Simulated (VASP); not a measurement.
A run of VASP 6.6.1 is set up as follows.

INCAR

```
PREC = Accurate
ENCUT = 600
EDIFF = 1E-7
ISMEAR = 0
SIGMA = 0.1
LREAL = Auto
LASPH = True
NELM = 80
ALGO = Normal
ISIF = 3
LWAVE = False
LCHARG = False
GGA = PE
IBRION = 2
NSW = 70
EDIFFG = -0.04
ISYM = 0
KPAR = 2
NCORE = 2
```

KPOINTS

```
Automatic mesh
0
Gamma
  2 2 2
  0.5 0.5 0.5
```

POSCAR

```
Si5Ge7
1.0
   -5.5841318000     -5.5841318000      0.0000000000
    0.0000000000      5.5841318000      5.5841318000
   -5.5841318000      5.5841318000     -5.5841318000
Si Ge
10 14
Direct
    0.9998312594      0.0035821613      0.0023562375
    0.8345465941      0.1690724386      0.6685956070
    0.3389884345      0.1697590075      0.6656125524
    0.1616027763      0.3354203282      0.3368063502
    0.4990257887      0.4993616711      0.0003057785
    0.8328282856      0.6662644216      0.6678685422
    0.8309206497      0.1671399123      0.9149309836
    0.3325434116      0.6659058311      0.9182307044
    0.6618789995      0.8301481723      0.5842777277
    0.5059225752      0.0014731891      0.2515998032
    0.5008669173      0.9972801737      0.9982690635
    0.6723172085      0.3352588097      0.3331019602
    0.0063217406      0.5002034702      0.0030597007
    0.3353699897      0.6669466328      0.6685540628
    0.6667376573      0.8331996255      0.3295749733
    0.1660951717      0.8294524991      0.3350673686
    0.3294539009      0.1628383505      0.9148740279
    0.6659022515      0.3283326493      0.5817216003
    0.1653315789      0.3350237785      0.5801811229
    0.5027140456      0.4977750531      0.2506658582
    0.0014016676      0.5019503964      0.2524213951
    0.8312260743      0.6639805201      0.9162581693
    0.1669819898      0.8310829259      0.5818917950
    0.9973482383      0.9951879009      0.2516500868
```

Potentials or basis: VASP PAW PBE potentials, release 64 (Si, Ge_d).

The run is started by

```bash
$ cat potpaw_PBE.64/Si/POTCAR potpaw_PBE.64/Ge_d/POTCAR > POTCAR
$ mpirun -np 4 vasp_std > vasp.out
```

**Question.** Predict the space group after relaxing (to 0.1 Å).

**Answer.** P1 (No. 1).

**Question.** What does it give for the relaxed cell?

**Answer.** a = 7.939 Å, b = 7.938 Å, c = 9.769 Å, α = 89.99°, β = 90.02°, γ = 119.98°.

**Question.** Estimate the band gap on the k mesh.

**Answer.** 0.82 eV (least direct gap 1.17 eV).

Final structure:
```xyz
24
Lattice="-5.6140 -5.6140 0.0019 -0.0008 5.6129 5.6128 -5.6394 5.6412 -5.6401" Properties=species:S:1:pos:R:3 pbc="T T T"
Si  -11.2254    0.0454   -5.6144
Si   -8.4486    0.0104   -2.8732
Si   -5.6382    2.8364   -2.8297
Si   -2.8197    2.8112   -0.0245
Si   -8.4288    5.6543   -2.8268
Si   -8.4223    2.8531   -0.0053
Si   -9.8381    1.3802   -4.2352
Si   -7.0710    7.0148   -1.4483
Si   -7.0710    4.2303    1.3852
Si   -4.2291    4.1957    4.2036
Ge   -2.8276    2.7793    5.5989
Ge   -5.6166   -0.0079   -0.0364
Ge   -5.6295    8.3906   -2.8286
Ge   -5.6818    5.6280   -0.0312
Ge   -5.6378    2.8495    2.7833
Ge   -2.8431    5.6044    2.8242
Ge   -7.0187    4.2552   -4.2249
Ge   -7.0632    1.4374   -1.4548
Ge   -4.2122    4.2121   -1.4468
Ge   -4.1810    1.4111    1.3920
Ge   -1.4292    4.1823    1.3823
Ge   -9.8265    4.2586   -1.4075
Ge   -4.2395    7.0739    1.3781
Ge   -1.3952    1.4064   -1.3680
```

Caveat: a shifted mesh leaves out Γ, where band edges can lie. A k mesh can miss the band edges.

The PBE cell relaxation behind this (24 atoms in its input) took 36 min of wall time on 4 MPI ranks of virtual AMD Turin. The host was shared, so the time is rough.
